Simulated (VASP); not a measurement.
A run of VASP 6.6.1 is set up as follows.

Contents of INCAR:

```
PREC = Accurate
ENCUT = 500
EDIFF = 1E-6
ISMEAR = -1
SIGMA = 0.05
LREAL = F
LASPH = T
NELM = 120
ALGO = Normal
ISIF = 2
LWAVE = F
LCHARG = F
GGA = PE
NBANDS = 16
GGA_COMPAT = F
```

KPOINTS

```
regular mesh
0
Gamma
  8 8 8
```

File POSCAR:

```
TiTe
1.0
    0.0000000000      3.0902038708      3.0902038708
    3.0902038708      0.0000000000      3.0902038708
    3.0902038708      3.0902038708      0.0000000000
Ti Te
1 1
Direct
    0.5000000000      0.5000000000      0.5000000000
    0.0000000000      0.0000000000      0.0000000000
```

Potentials or basis: VASP PAW PBE potentials, release 64 (Ti_sv, Te).

Run with:

```bash
$ cat potpaw_PBE.64/Ti_sv/POTCAR potpaw_PBE.64/Te/POTCAR > POTCAR
$ mpirun -np 1 vasp_std > vasp.out
```

Q: Estimate the band gap on the k mesh.

A: Zero (bands 9 and 10 overlap by 0.68 eV).

Q: Estimate the pressure.

A: -11.4 GPa.

Caveat: the cell stands under tension; spin-orbit coupling is left out, which moves the levels of the heavy elements.

The PBE single point behind this (2 atoms in its input) needed 19 s on one MPI rank of Intel Xeon 8481C. The host was shared, so the time is rough.
